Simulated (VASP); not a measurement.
A run of VASP 6.6.1 is set up as follows.

INCAR

```
PREC = Accurate
ENCUT = 600
EDIFF = 1E-6
ISMEAR = -1
SIGMA = 0.1
LREAL = False
LASPH = True
NELM = 120
ALGO = Normal
ISIF = 2
LWAVE = False
LCHARG = True
LELF = True
LVHAR = True
NBANDS = 10
GGA_COMPAT = False
```

File KPOINTS:

```
Automatic mesh
0
Gamma
  16 16 16
```

File POSCAR:

```
Fe
1.0
   -1.3498227879      1.3498227879      1.3498227879
    1.3498227879     -1.3498227879      1.3498227879
    1.3498227879      1.3498227879     -1.3498227879
Fe
1
Direct
    0.0000000000      0.0000000000      0.0000000000
```

Potentials or basis: VASP PAW LDA potentials, release 64 (Fe).

Launch:

```sh
$ cat potpaw_LDA.64/Fe/POTCAR > POTCAR
$ mpirun -np 1 vasp_std > vasp.out
```

(1) What does it give for the band gap on the k mesh?

(2) Predict the pressure.

## Answers

(1) zero (band 4 reaches 8.51 eV, above the bottom of band 5 at 6.22 eV).

(2) -0.2 GPa.

Caveat: the run has no spin polarisation.

The LDA single point behind this took 6.9 s of wall time on one MPI rank of Intel Xeon 6975P-C (Granite Rapids). The host was shared, so the time is rough.
